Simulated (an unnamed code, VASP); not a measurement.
**Two plane-wave programs on Zn5S**

```
CELL_PARAMETERS angstrom
7.97319 0.00000 0.00000
0.00000 7.97319 0.00000
0.00000 0.00000 9.07072
ATOMIC_POSITIONS crystal
Zn 0.50000 0.50000 0.73730
Zn 0.50000 0.50000 0.26270
Zn 0.00000 0.50000 0.50000
Zn 0.50000 0.00000 0.50000
Zn 0.50000 0.50000 0.00000
S 0.50000 0.50000 0.50000
```

Alike in both runs: functional PBE; k mesh 4 × 4 × 4; occupations gaussian, width 0.02 eV; no spin polarisation.

The unnamed code relaxed the structure, and its values are those at the end. VASP's run is a single point on that final structure, the one shown.

```csv
,VASP,unnamed code
version,VASP 6.6.1,unnamed code
potentials or method,"VASP PAW PBE potentials, release 64 (Zn, S)","scalar-relativistic, plane waves, PAW"
plane-wave cutoff (eV),520,420
valence electrons in the cell,66,66
```

|  | VASP | unnamed code | unnamed code less VASP |
| --- | --- | --- | --- |
| gap on the k mesh at the Fermi level (eV) | 1.86 | 1.86 | -0.006 |
| least direct gap on the mesh (eV) | 1.87 | 1.86 | -0.006 |
| pressure (GPa) | 0.1 | 0.0 | -0.03 |
| rms of the force components (eV/Å) | 0.006 | 0.001 | -0.0048 |

The functional is the same, so the differences come from potentials, cutoffs and numerics.

Run times:

- unnamed code: 120 s of wall time on 1 thread of an AMD EPYC (Zen 3), started by `dft run input.yaml --threads 1 --pin off --max-ram 2560MiB --backend cpu --events-out ev --progress --plain --runs-dir out`.

Each run was timed once on a host shared with other jobs, which can slow it. The unnamed code's time covers its whole relaxation, of 2 steps. The unnamed code was a development build. These times show the scale of the cost.
